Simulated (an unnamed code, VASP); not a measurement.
**SnSe: VASP beside the unnamed code**

```
Sn Se
1.0
    11.82578    0.00000    0.00000
     0.00000    4.17826    0.00000
     0.00000    0.00000    4.76165
Sn Se
4 4
Cartesian
  1.4499 1.0446 0.6105
  4.4630 3.1337 2.9913
  7.3628 1.0446 1.7703
  10.3758 3.1337 4.1511
  4.1489 1.0446 0.0393
  1.7640 3.1337 2.4201
  10.0618 1.0446 2.3415
  7.6768 3.1337 4.7224
```

Alike in both runs: functional r2SCAN; k mesh 4 × 8 × 6; occupations fermi-dirac, width 0.02 eV; no spin polarisation.

The unnamed code relaxed the structure, and its values are those at the end. VASP's run is a single point on that final structure, the one shown.

|  | VASP | unnamed code |
| --- | --- | --- |
| version | VASP 6.6.1 | unnamed code |
| potentials or method | VASP PAW PBE potentials, release 64 (Sn_d, Se) | PAW plane waves |
| plane-wave cutoff (eV) | 550 | 500 |
| valence electrons in the cell | 80 | 120 |

```csv
,VASP,unnamed code,unnamed code less VASP
gap on the k mesh at the Fermi level (eV),1.20,1.21,+0.003
pressure (GPa),-0.9,-0.9,-0.03
rms of the force components (eV/Å),0.011,0.002,-0.0091
```

VASP's potentials were made for PBE, not for r2SCAN. VASP's potentials hold 80 valence electrons a cell and the unnamed code's 120, so a difference there can come from the potentials and not from the codes. The unnamed code's warnings: stress scf threshold loose.

How long it took:

- unnamed code: 273 s of wall time on 2 threads of an Intel Xeon Platinum 8488C (Sapphire Rapids), started by `dft run input.yaml --threads 2 --pin off --max-ram 5632MiB --backend cpu --events-out ev --progress --plain --runs-dir out`.

Each time is that of a single run on a shared host, so it is rough. The unnamed code's time covers its whole relaxation, of 5 steps. The unnamed code was a development build. These times show the scale of the cost.
